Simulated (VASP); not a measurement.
Runs of VASP 6.6.1 on Ni. The structure is that of space group Im-3m (No. 229), or close to it. The cells are those of the table. 

```csv
task,cell,gap on the mesh (eV),pressure (GPa),moment (μB)
electric field gradients,"a = 2.426 Å, angles 109.5°, 1 atom",none,-0.1,(b)
electric field gradients,"a = 2.394 Å, angles 109.5°, 1 atom",none,8.4,0.52
single point,"a = 2.458 Å, angles 109.5°, 1 atom",none,-6.6,0.57
electric field gradients,"a = 2.427 Å, angles 110.3, 110.3, 107.9°, 1 atom",none,-0.1,0.56
electric field gradients,"a = 2.443 Å, angles 109.5°, 1 atom",none,-3.6,0.56
single point,"a = 2.443 Å, angles 109.5°, 1 atom",none,-3.5,0.56
electric field gradients,"a = 2.458 Å, angles 109.5°, 1 atom",none,(a),0.57
electric field gradients,"a = 2.410 Å, angles 109.5°, 1 atom",none,3.9,0.54
electric field gradients,"a = 2.459 Å, angles 110.5°, 1 atom",none,1.1,0.54
single point,"a = 2.394 Å, angles 109.5°, 1 atom",none,8.4,0.52
```

Alike in all rows: level PBE; potentials or basis VASP PAW PBE potentials, release 64 (Ni); spin collinear, ferromagnetic start; k mesh 18 × 18 × 18; cutoff (eV) 520; smearing fermi-dirac 0.08 eV.

**Question.** Fill in the values left out.

**Answer.** (a) -6.7; (b) 0.55.

A gap of «none» marks levels without a gap at the run's occupations.

Timing: 10 timed runs behind this needed 37 s to 2.5 min of wall time each (median 60 s), on one MPI rank of Intel Xeon 6975P-C. Launch command: `mpirun -np 1 vasp_std > vasp.out`. The hosts were shared with other jobs.
